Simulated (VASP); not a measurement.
Write the native input for VASP 6.6.1 that does the following.

| Property | Result |
| --- | --- |
| Task | single point |
| Functional | revPBE |
| Potentials or basis | VASP PAW PBE potentials, release 64 (Br) |
| Cutoff | 500 eV |
| k mesh | 8 × 8 × 8 |
| Occupations | gaussian, width 0.1 eV |
| Spin | no spin polarisation |
| Dipole correction | no |
| Further INCAR settings | ALGO = Normal; EDIFF = 1e-06; NBANDS = 10; ISYM = 0 |

The structure of Br lies in POSCAR:

```
Br
1.0
   -1.2867684050      1.7199972000      3.5779911600
    1.2867684050     -1.7199972000      3.5779911600
    1.2867684050      1.7199972000     -3.5779911600
Br
1
Direct
    0.0000000000      0.0000000000      0.0000000000
```

The input as run:

INCAR

```
PREC = Accurate ; ENCUT = 500
EDIFF = 1E-6 ; ISMEAR = 0
SIGMA = 0.1 ; LREAL = F
LASPH = T ; NELM = 120
ALGO = Normal ; ISIF = 2
LWAVE = F ; LCHARG = T
GGA = RE ; LELF = T
LVHAR = T ; ISYM = 0
NBANDS = 10 ; GGA_COMPAT = F
```

KPOINTS

```
regular mesh
0
Gamma
  8 8 8
```

Potentials or basis: VASP PAW PBE potentials, release 64 (Br).

The run is started by

```console
$ cat potpaw_PBE.64/Br/POTCAR > POTCAR
$ mpirun -np 1 vasp_std > vasp.out
```

It gave:

- Pressure: 2.3 GPa
- Band gap on the k mesh: zero (an odd number of electrons rules out a gap without spin polarisation)

Caveat: the PAW data sets were made with another functional, which shifts forces and pressure a little; an odd number of electrons without spin polarisation forces a metal; a magnetic or distorted state may lie lower.

Run time: 2 min on 1 thread of AMD EPYC 7R43 64-Core Processor (Zen 3), with other jobs on the host, peak memory 0.18 GiB.
